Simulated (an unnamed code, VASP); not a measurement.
# GaSe in VASP and in the unnamed code

INCAR

```
  PREC = Accurate
  ENCUT = 500
  EDIFF = 1E-7
  ISMEAR = 0
  SIGMA = 0.01
  LREAL = False
  LASPH = True
  NELM = 120
  ALGO = Normal
  ISIF = 3
  LWAVE = False
  LCHARG = False
  GGA = PE
  IBRION = 2
  NSW = 80
  EDIFFG = -0.005
  GGA_COMPAT = False
  NELMIN = 4
```

File KPOINTS:

```
Automatic mesh
0
Gamma
  6 6 2
```

Contents of POSCAR:

```
GaSe
1.0
    3.7420000000      0.0000000000      0.0000000000
   -1.8710000000      3.2406670600      0.0000000000
    0.0000000000      0.0000000000     15.9190000000
Ga Se
4 4
Direct
    0.3333333300      0.6666666700      0.1770000000
    0.6666666700      0.3333333300      0.6770000000
    0.3333333300      0.6666666700      0.3230000000
    0.6666666700      0.3333333300      0.8230000000
    0.3333333300      0.6666666700      0.6000000000
    0.6666666700      0.3333333300      0.1000000000
    0.3333333300      0.6666666700      0.9000000000
    0.6666666700      0.3333333300      0.4000000000
```

Input for the unnamed code:

```yaml
crystal:
  lattice:
    - [3.742, 0.0, 0.0]
    - [-1.871, 3.24066706, 0.0]
    - [0.0, 0.0, 15.919]
  atoms:
    - { symbol: Ga, position: [0.33333333, 0.66666667, 0.177] }
    - { symbol: Ga, position: [0.6666666699999999, 0.33333333, 0.677] }
    - { symbol: Ga, position: [0.33333333, 0.66666667, 0.323] }
    - { symbol: Ga, position: [0.6666666699999999, 0.33333333, 0.823] }
    - { symbol: Se, position: [0.33333333, 0.66666667, 0.6] }
    - { symbol: Se, position: [0.6666666699999999, 0.33333333, 0.1] }
    - { symbol: Se, position: [0.33333333, 0.66666667, 0.9] }
    - { symbol: Se, position: [0.6666666699999999, 0.33333333, 0.4] }
basis:
  ecutwfc: 420.0
kpoints:
  mp_grid:
    grid: [6, 6, 2]
hamiltonian:
  xc: pbe
  dispersion: none
scf:
  occupations:
    method: fixed
relax:
  f_tol: 0.005
  cell: {}
```

Alike in both runs: task relaxation of cell and atoms; functional PBE; k mesh 6 × 6 × 2; no spin polarisation.

|  | VASP | unnamed code |
| --- | --- | --- |
| version | VASP 6.6.1 | unnamed code |
| potentials or method | VASP PAW PBE potentials, release 64 (Ga_d, Se), cutoff 500 eV | plane waves, PAW |
| occupations | gaussian, width 0.01 eV | fixed |
| valence electrons in the cell | 76 | 116 |

|  | VASP | unnamed code | unnamed code less VASP |
| --- | --- | --- | --- |
| relaxed volume (Å³/atom) | 27.63 | 28.75 | +1.114 |
| relaxed length of the cell vector where the two differ most in proportion (Å) | 17.492 | 18.212 | +0.7191 |

VASP's potentials hold 76 valence electrons a cell and the unnamed code's 116, so a difference there can come from the potentials and not from the codes.
